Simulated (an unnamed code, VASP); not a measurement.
Two plane-wave programs on Ca4Pt

```
Ca Pt
1.0
     5.66379    0.00000    0.00000
     0.00000    5.66379    0.00000
     0.00000    0.00000    5.66379
Ca Pt
4 1
Direct
  0.00000 0.50000 0.50000
  0.50000 0.00000 0.50000
  0.50000 0.50000 0.00000
  0.00000 0.00000 0.00000
  0.50000 0.50000 0.50000
```

Alike in both runs: functional PBE; k mesh 4 × 4 × 4; occupations gaussian, width 0.1 eV; no spin polarisation.

The unnamed code relaxed the structure, and its values are those at the end. VASP's run is a single point on that final structure, the one shown.

|  | VASP | unnamed code |
| --- | --- | --- |
| version | VASP 6.6.1 | unnamed code |
| potentials or method | VASP PAW PBE potentials, release 64 (Ca_sv, Pt) | scalar-relativistic, plane waves, PAW |
| plane-wave cutoff (eV) | 520 | 420 |
| valence electrons in the cell | 50 | 58 |

The unnamed code gave:

```
gap on the k mesh at the Fermi level (eV) : none
pressure (GPa)                            : 0.1
```

Question: What did VASP give for the same quantities?

Answer: gap on the k mesh at the Fermi level (eV): none; pressure (GPa): 0.2.

A gap of «none» marks a metal or a gap that the smearing closes. The functional is the same, so the differences come from potentials, cutoffs and numerics. VASP's potentials hold 50 valence electrons a cell and the unnamed code's 58, so a difference there can come from the potentials and not from the codes.

Neither program's run includes spin-orbit coupling.

Run times:

- unnamed code: 12 s of wall time on 1 thread of an AMD EPYC 9R14 (Zen 4), started by `dft run input.yaml --threads 1 --pin off --max-ram 2048MiB --backend cpu --events-out ev --progress --plain --runs-dir out`.

Each time is that of a single run on a host shared with other jobs, which can slow it. The unnamed code's time covers its whole relaxation, of 8 steps. The unnamed code was a development build. These times show the scale of the cost.
